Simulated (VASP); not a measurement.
A run of VASP 6.6.1:

Contents of INCAR:

```
SYSTEM = Cu
PREC = Accurate ; ENCUT = 600
EDIFF = 1E-6 ; ISMEAR = 1
SIGMA = 0.1 ; LREAL = .FALSE.
LASPH = .TRUE. ; NELM = 120
ALGO = Normal ; ISIF = 2
LWAVE = .FALSE. ; LCHARG = .FALSE.
GGA = PE ; NBANDS = 12
GGA_COMPAT = .FALSE.
```

KPOINTS

```
Automatic mesh
0
G
  18 18 18
  0 0 0
```

Contents of POSCAR:

```
Cu
1.0
    0.0000000000      1.8151750332      1.8151750332
    1.8151750332      0.0000000000      1.8151750332
    1.8151750332      1.8151750332      0.0000000000
Cu
1
Direct
    0.0000000000      0.0000000000      0.0000000000
```

Potentials or basis: VASP PAW PBE potentials, release 64 (Cu).

The run is started by

```bash
$ cat potpaw_PBE.64/Cu/POTCAR > POTCAR
$ mpirun -np 1 vasp_std > vasp.out
```

Hardware: 1 thread of Intel Xeon 8481C, with other jobs on the host.

How long does it take, and how much memory?

Run time: 41 s on 1 thread of Intel Xeon 8481C, with other jobs on the host, peak memory 0.16 GiB. Counts: scf iterations 11, k points 195.
